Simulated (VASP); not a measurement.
A run of VASP 6.6.1:

INCAR

```
ALGO = Normal ; EDIFF = 1E-6
ENCUT = 520 ; GGA = PE
ISIF = 2 ; ISMEAR = 1
LASPH = True ; LCHARG = False
LREAL = False ; LWAVE = False
NBANDS = 16 ; NELM = 80
PREC = Accurate ; SIGMA = 0.1
```

KPOINTS

```
k-points
0
Gamma
  17 17 15
```

The input POSCAR:

```
WC
1.0
    2.9065000000      0.0000000000      0.0000000000
   -1.4532500000      2.5171028361      0.0000000000
    0.0000000000      0.0000000000      2.8366000000
W C
1 1
Direct
    0.0059450000      0.0066780000      0.0194740000
    0.6820890000      0.3248480000      0.5199400000
```

Potentials or basis: VASP PAW PBE potentials, release 64 (W_sv, C).

Command:

```bash
$ cat potpaw_PBE.64/W_sv/POTCAR potpaw_PBE.64/C/POTCAR > POTCAR
$ mpirun -np 1 vasp_std > vasp.out
```

Hardware: 1 thread of Intel(R) Xeon(R) Platinum 8488C (Sapphire Rapids) (shared host).

**Question.** Estimate the wall time of this run.

**Answer.** Wall time 4.2 min on 1 thread of Intel(R) Xeon(R) Platinum 8488C (Sapphire Rapids), on a shared host, peak memory 0.76 GiB. Counts: scf iterations 12, k points 2168.
